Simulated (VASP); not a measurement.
# LiF (Fm-3m) in VASP: further runs

Runs on LiF. Level: PBEsol. Tasks: elastic constants.

All numbers are computed with VASP 6.6.1; they aren't measurements. Logs are shortened: lines on timing, memory, paths and dates and some standing lists are left out, and cuts for length are marked.

### Step 1. The cell of the first run

It takes space group Fm-3m (No. 225, cubic). Conventional cell: a = 3.900 Å, b = 3.900 Å, c = 3.900 Å, α = 90.00°, β = 90.00°, γ = 90.00°. Li (site symmetry m-3m) has 6 F at 1.95 Å within 2.6 Å. F (site symmetry m-3m) has 6 Li at 1.95 Å within 2.6 Å.

### Step 2. Elastic constants, PBEsol

The input, INCAR:

```
SYSTEM = LiF
PREC = Accurate
ENCUT = 600
EDIFF = 1E-8
ISMEAR = 0
SIGMA = 0.01
LREAL = .FALSE.
LASPH = .TRUE.
NELM = 80
ALGO = Normal
ISIF = 3
LWAVE = .FALSE.
LCHARG = .FALSE.
GGA = PS
NBANDS = 12
IBRION = 6
NFREE = 2
POTIM = 0.015
NSW = 1
```

The input, KPOINTS:

```
regular mesh
0
G
  10 10 10
  0 0 0
```

The input, POSCAR:

```
LiF
1.0
    0.0000000000      1.9501741432      1.9501741432
    1.9501741432      0.0000000000      1.9501741432
    1.9501741432      1.9501741432      0.0000000000
Li F
1 1
Direct
    0.0000000000      0.0000000000      0.0000000000
    0.5000000000      0.5000000000      0.5000000000
```

Potentials or basis: VASP PAW PBE potentials, release 64 (Li_sv, F).

Started as:

```sh
$ cat potpaw_PBE.64/Li_sv/POTCAR potpaw_PBE.64/F/POTCAR > POTCAR
$ mpirun -np 1 vasp_std > vasp.out
```

OUTCAR:

```text
SYSTEM = LiF
   PREC = Accurate
   ENCUT = 600
   EDIFF = 1E-8
   ISMEAR = 0
   LREAL = .FALSE.
   LASPH = .TRUE.
   NELM = 80
   ISIF = 3
   GGA = PS
   IBRION = 6
   NFREE = 2
   POTIM = 0.015
   NSW = 1

 ion  position               nearest neighbor table
   1  0.000  0.000  0.000-   2 1.95   2 1.95   2 1.95   2 1.95   2 1.95   2 1.95
   2  0.500  0.500  0.500-   1 1.95   1 1.95   1 1.95   1 1.95   1 1.95   1 1.95

  LATTYP: Found a face centered cubic cell.
 ALAT       =     3.9003482864

  Lattice vectors:

 A1 = (   0.0000000000,   1.9501741432,   1.9501741432)
 A2 = (   1.9501741432,   0.0000000000,   1.9501741432)
 A3 = (   1.9501741432,   1.9501741432,   0.0000000000)

Analysis of symmetry for initial positions (statically):
=====================================================================
 Subroutine PRICEL returns:
 Original cell was already a primitive cell.

 Routine SETGRP: Setting up the symmetry group for a
 face centered cubic supercell.

 Subroutine GETGRP returns: Found 48 space group operations
 (whereof 48 operations were pure point group operations)
 out of a pool of 48 trial point group operations.

The static configuration has the point symmetry O_h .

Analysis of symmetry for dynamics (positions and initial velocities):
=====================================================================
 Subroutine PRICEL returns:
 Original cell was already a primitive cell.

 Routine SETGRP: Setting up the symmetry group for a
 face centered cubic supercell.

 Subroutine GETGRP returns: Found 48 space group operations
 (whereof 48 operations were pure point group operations)
 out of a pool of 48 trial point group operations.

The dynamic configuration has the point symmetry O_h .

 Subroutine INISYM returns: Found 48 space group operations
 (whereof 48 operations are pure point group operations),
 and found     1 'primitive' translations

----------------------------------------------------------------------------------------

                                     Primitive cell

  volume of cell :      14.8337

  direct lattice vectors                    reciprocal lattice vectors
     0.000000000  1.950174143  1.950174143    -0.256387360  0.256387360  0.256387360
     1.950174143  0.000000000  1.950174143     0.256387360 -0.256387360  0.256387360
     1.950174143  1.950174143  0.000000000     0.256387360  0.256387360 -0.256387360

  length of vectors
     2.757962722  2.757962722  2.757962722     0.444075934  0.444075934  0.444075934

  position of ions in fractional coordinates (direct lattice)
     0.000000000  0.000000000  0.000000000
     0.500000000  0.500000000  0.500000000

  ion indices of the primitive-cell ions
   primitive index   ion index
                 1           1
                 2           2

----------------------------------------------------------------------------------------

 KPOINTS: regular mesh

Automatic generation of k-mesh.
 Grid dimensions read from file:
 generate k-points for:   10   10   10

 Generating k-lattice:

  Cartesian coordinates                     Fractional coordinates (reciprocal lattice)
    -0.025638736  0.025638736  0.025638736     0.100000000  0.000000000  0.000000000
     0.025638736 -0.025638736  0.025638736     0.000000000  0.100000000  0.000000000
     0.025638736  0.025638736 -0.025638736     0.000000000  0.000000000  0.100000000

  Length of vectors
     0.044407593  0.044407593  0.044407593

  Shift w.r.t. Gamma in fractional coordinates (k-lattice)
     0.000000000  0.000000000  0.000000000

 Subroutine IBZKPT returns following result:
 ===========================================

 Found     47 irreducible k-points:

 Following reciprocal coordinates:
[... 60 lines left out ...]
   EFERMI_NEDOS =   21; number of points for ismear=-14 and -15
   IALGO  =     38    algorithm
   IMIX   =      4    mixing-type and parameters
     AMIX     =   0.40;   BMIX     =  1.00
     AMIX_MAG =   1.60;   BMIX_MAG =  1.00
  volume/ion in A,a.u.               =       7.42        50.05
  Fermi-wavevector in a.u.,A,eV,Ry     =   1.435461  2.712628 28.035467  2.060549
  Thomas-Fermi vector in A             =   2.554757
   LORBIT       =      0    0 simple, 1 ext, 2 COOP (PROOUT), +10 PAW based schemes
   GGA     = PS    functional components
   LHFCALC =     F    Hartree Fock is set to
   AEXX    =    0.0000 exact exchange contribution
   IVDW    =     0    specifies the selected vdW correction
   LEPSILON=     F    determine dielectric tensor
   LRPA    =     F    only Hartree local field effects (RPA)
 finite differences with symmetry
 non-spin polarized calculation
 Gauss-broadening in eV      SIGMA  =   0.01
  energy-cutoff  :      600.00
  volume of cell :       14.83
 maximum number of plane-waves:       531
 NGX is ok and might be reduce to    24
   NGX = 11   NGY = 11   NGZ = 11

--------------------------------------- Ionic step        1  -------------------------------------------

 number of electron      10.0000006 magnetization

 Free energy of the ion-electron system (eV)
  ---------------------------------------------------
  ext. energy  EPLUGINS =         0.00000000
  ---------------------------------------------------
  free energy    TOTEN  =        -9.82682572 eV

  energy without entropy =       -9.82682572  energy(sigma->0) =       -9.82682572

------------------------ aborting loop because EDIFF is reached ----------------------------------------

  FORCE on cell =-STRESS in cart. coord.  units (eV):
  Direction    XX          YY          ZZ          XY          YZ          ZX
  --------------------------------------------------------------------------------------
  -------------------------------------------------------------------------------------
  Total        0.6092919      0.6092919      0.6092919     -0.0000000      0.0000000     -0.0000000
  in kB       65.8090815     65.8090815     65.8090815     -0.0000000      0.0000000     -0.0000000
  external PRESSURE =      65.8090815 kB  Pullay stress =       0.0000000 kB
[... 89 lines left out ...]
  FREE ENERGIE OF THE ION-ELECTRON SYSTEM (eV)
  ---------------------------------------------------
  free  energy   TOTEN  =        -9.8156072812 eV

  energy  without entropy=       -9.8156072812  energy(sigma->0) =       -9.81560728

[... ionic steps 4 to 14 ...]

--------------------------------------- Ionic step       15  -------------------------------------------

 number of electron      10.0000005 magnetization

------------------------ aborting loop because EDIFF is reached ----------------------------------------
[... 67 lines left out ...]
--------------------------------------- Ionic step       17  -------------------------------------------

 number of electron      10.0000004 magnetization

 Free energy of the ion-electron system (eV)
  ---------------------------------------------------
  ext. energy  EPLUGINS =         0.00000000
  ---------------------------------------------------
  free energy    TOTEN  =        -9.82651593 eV

  energy without entropy =       -9.82651593  energy(sigma->0) =       -9.82651593

 E-fermi :  -0.4178     XC(G=0): -10.6951

 val. band max:       -0.4918123920   @ k =   0.0000   0.0000   0.0000
 cond. band min:       9.3274599737   @ k =   0.0000   0.0000   0.0000
 fundamental gap:      9.8192723657
 Fermi energy:        -0.4177859791

 k-point     1 :       0.0000    0.0000    0.0000
  band No.  band energies     occupation
      1     -40.5146      2.00000
      2     -20.6368      2.00000
      3      -0.4923      2.00000
      4      -0.4918      2.00000
      5      -0.4918      2.00000
      6       9.3275      0.00000
      7      24.4720      0.00000
      8      24.4720      0.00000
      9      24.5744      0.00000
     10      24.5858      0.00000
     11      24.6864      0.00000
     12      24.6864      0.00000
[... 331 lines left out ...]
 k-point    24 :       0.4000    0.3000    0.0000
  band No.  band energies     occupation
      1     -40.4155      2.00000
      2     -19.9932      2.00000
      3      -3.1708      2.00000
      4      -1.5143      2.00000
      5      -1.3831      2.00000
      6      13.3447      0.00000
      7      16.6267      0.00000
      8      18.9490      0.00000
      9      20.5806      0.00000
     10      21.6496      0.00000
     11      35.5675      0.00000
     12      36.0197      0.00000

 [... further k-points ...]

------------------------ aborting loop because EDIFF is reached ----------------------------------------

  FORCE on cell =-STRESS in cart. coord.  units (eV):
  Direction    XX          YY          ZZ          XY          YZ          ZX
  --------------------------------------------------------------------------------------
  -------------------------------------------------------------------------------------
  Total        0.6137233      0.6090004      0.6090004     -0.0000000     -0.0000000     -0.0000000
  in kB       66.2877103     65.7775891     65.7775891     -0.0000000     -0.0000000     -0.0000000
  external PRESSURE =      65.9476295 kB  Pullay stress =       0.0000000 kB
[... 17 lines left out ...]
  FREE ENERGIE OF THE ION-ELECTRON SYSTEM (eV)
  ---------------------------------------------------
  free  energy   TOTEN  =        -9.8265159350 eV

  energy  without entropy=       -9.8265159350  energy(sigma->0) =       -9.82651593

 INTERNAL STRAIN TENSORS FROM STRAINED CELLS
 ============================================

 INTERNAL STRAIN TENSOR FOR ION    1 for displacements in x,y,z  (eV/Angst):
          X           Y           Z          XY          YZ          ZX
  --------------------------------------------------------------------------------
  x     0.00000    -0.00000    -0.00000     0.00000     0.00000     0.00000
  y    -0.00000    -0.00000     0.00000    -0.00000    -0.00000    -0.00000
  z    -0.00000     0.00000    -0.00000     0.00000    -0.00000     0.00000

 INTERNAL STRAIN TENSORS FROM DISPLACED ATOMS
 ============================================

 INTERNAL STRAIN TENSOR FOR ION    1 for displacements in x,y,z  (eV/Angst):
          X           Y           Z          XY          YZ          ZX
  --------------------------------------------------------------------------------
  x     0.00000     0.00000     0.00000     0.00000     0.00000     0.00000
  y     0.00000     0.00000     0.00000     0.00000     0.00000     0.00000
  z     0.00000     0.00000     0.00000     0.00000     0.00000     0.00000

 INTERNAL STRAIN TENSOR FOR ION    2 for displacements in x,y,z  (eV/Angst):
          X           Y           Z          XY          YZ          ZX
  --------------------------------------------------------------------------------
  x     0.00000     0.00000     0.00000     0.00000     0.00000     0.00000
  y     0.00000     0.00000     0.00000     0.00000     0.00000     0.00000
  z     0.00000     0.00000     0.00000     0.00000     0.00000     0.00000

 Eigenvectors and eigenvalues of the dynamical matrix
 ----------------------------------------------------

   1 f  =   11.413441 THz    71.712766 2PiTHz  380.711419 cm-1    47.202179 meV
             X         Y         Z           dx          dy          dz
      0.000000  0.000000  0.000000     0.000000    0.854523    0.000000
      1.950174  1.950174  1.950174     0.000000   -0.519414    0.000000
[... 21 lines left out ...]
   6 f/i=    0.003320 THz     0.020862 2PiTHz    0.110751 cm-1     0.013731 meV
             X         Y         Z           dx          dy          dz
      0.000000  0.000000  0.000000     0.000000    0.000000   -0.519414
      1.950174  1.950174  1.950174     0.000000    0.000000   -0.854523

--------------------------------------------------------------------------------------------------------

 ELASTIC MODULI CONTR FROM IONIC RELAXATION (kBar)
 Direction    XX          YY          ZZ          XY          YZ          ZX
 --------------------------------------------------------------------------------
 XX           0.0000      0.0000      0.0000      0.0000      0.0000      0.0000
 YY           0.0000      0.0000      0.0000      0.0000      0.0000      0.0000
 ZZ           0.0000      0.0000      0.0000      0.0000      0.0000      0.0000
 XY           0.0000      0.0000      0.0000      0.0000      0.0000      0.0000
 YZ           0.0000      0.0000      0.0000      0.0000      0.0000      0.0000
 ZX           0.0000      0.0000      0.0000      0.0000      0.0000      0.0000
 --------------------------------------------------------------------------------

 TOTAL ELASTIC MODULI (kBar)
 Direction    XX          YY          ZZ          XY          YZ          ZX
 --------------------------------------------------------------------------------
 XX        1818.5113    487.2713    487.2713      0.0000      0.0000      0.0000
 YY         487.2713   1818.5113    487.2713      0.0000     -0.0000      0.0000
 ZZ         487.2713    487.2713   1818.5113      0.0000     -0.0000      0.0000
 XY           0.0000      0.0000      0.0000    679.4446     -0.0000      0.0000
 YZ           0.0000     -0.0000     -0.0000     -0.0000    679.4446      0.0000
 ZX           0.0000      0.0000      0.0000      0.0000      0.0000    679.4446
 --------------------------------------------------------------------------------
```

Run time: 3.8 min. Hardware: 1 thread of Intel Xeon Platinum 8488C (Sapphire Rapids), shared host; peak memory 0.23 GiB.

What came out:

```
Elastic constants C11, C12, C44                         : 188, 55, 68 GPa
Voigt bulk modulus                                      : 100 GPa
Highest phonon frequency at Γ, LO-TO splitting left out : 381 cm⁻¹
```

Phonon frequencies in cm⁻¹ (negative: imaginary):
```tsv
q point	frequencies
(0.000, 0.000, 0.000)	0 0 0 381 381 381
```

Elastic tensor in Voigt notation (GPa, in the Cartesian axes of the cell as first typed):
```
188  55  55   0   0   0
 55 188  55   0   0   0
 55  55 188   0   0   0
  0   0   0  68   0   0
  0   0   0   0  68   0
  0   0   0   0   0  68
```

Clamped-ion elastic tensor (GPa):
```
188  55  55   0   0   0
 55 188  55   0   0   0
 55  55 188   0   0   0
  0   0   0  68   0   0
  0   0   0   0  68   0
  0   0   0   0   0  68
```

Note on the elastic constants: the cell is under a pressure of 6.6 GPa, the mean of the first three numbers on the first "in kB" line of OUTCAR. With IBRION = 6, VASP's tables follow a convention in which the nine constants of the upper-left block (C11, C12, …, C33) lack the cell's pressure, while stability, moduli and sound speeds follow from the slopes of stress against strain, which include it. So 6.6 GPa was added to those nine, and the others, such as C44, are unchanged. That makes C11 188 GPa in place of 182, and the Voigt bulk modulus 100 GPa in place of 93. The table in the OUTCAR excerpt is as VASP printed it.

Caveat: the cell is under stress, which shifts elastic constants; the cutoff is under 1.25 times the usual one of these potentials, so pressure, stress and relaxed cells hold a basis-set (Pulay) error; the PAW data sets were made with another functional, which shifts forces and pressure a little.

(Continued in part 2 of 2.)
